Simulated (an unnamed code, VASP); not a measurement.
# Two plane-wave programs on Ti3C2

```
Ti C
1.0
     3.04209    0.00000    0.00000
    -1.52104    2.63453    0.00000
     0.59939    0.00000   14.98465
Ti C
6 4
Direct
  0.36997 0.66662 0.84358
  0.70335 0.33338 0.34358
  0.63003 0.33338 0.15642
  0.29665 0.66662 0.65642
  0.00000 0.00000 0.00000
  0.00000 0.00000 0.50000
  0.68617 0.33347 0.91430
  0.35270 0.66653 0.41430
  0.64730 0.33347 0.58570
  0.31383 0.66653 0.08570
```

Change from the starting cell: shear of c along a, cell held, atoms relaxed: +4.0 %.

Alike in both runs: functional PBEsol; k mesh 12 × 12 × 4; occupations gaussian, width 0.1 eV; no spin polarisation.

The unnamed code relaxed the structure, and its values are those at the end. VASP's run is a single point on that final structure, the one shown.

```csv
,VASP,unnamed code
version,VASP 6.6.1,unnamed code
potentials or method,"VASP PAW PBE potentials, release 64 (Ti_sv, C), cutoff 520 eV","scalar-relativistic, plane waves, PAW"
valence electrons in the cell,88,88
```

The unnamed code gave:

* gap on the k mesh at the Fermi level (eV): none
* pressure (GPa): -0.2
* rms of the force components (eV/Å): 0.001

Problem. Which values does VASP return?

Solution. gap on the k mesh at the Fermi level (eV): none; pressure (GPa): 0.0; rms of the force components (eV/Å): 0.009.

VASP's potentials were made for PBE, not for PBEsol. A gap of «none» marks a metal or a gap that the smearing closes. The unnamed code's warnings: stress scf threshold loose.

How long it took:

|  | unnamed code | VASP |
| --- | --- | --- |
| wall time | 127 s | not given |
| run on | 2 threads | 1 core |
| processor | AMD EPYC 7R43 (Zen 3) | AMD EPYC 9R14 (Zen 4) |
| launch command | `dft run input.yaml --threads 2 --pin off --max-ram 5120MiB --backend cpu --events-out ev --progress --plain --runs-dir out` | `mpirun -np 1 vasp_std > vasp.out` |

Each time is that of a single run on a shared host, so it is rough. The unnamed code's time covers its whole relaxation, of 4 steps. The unnamed code was a development build.
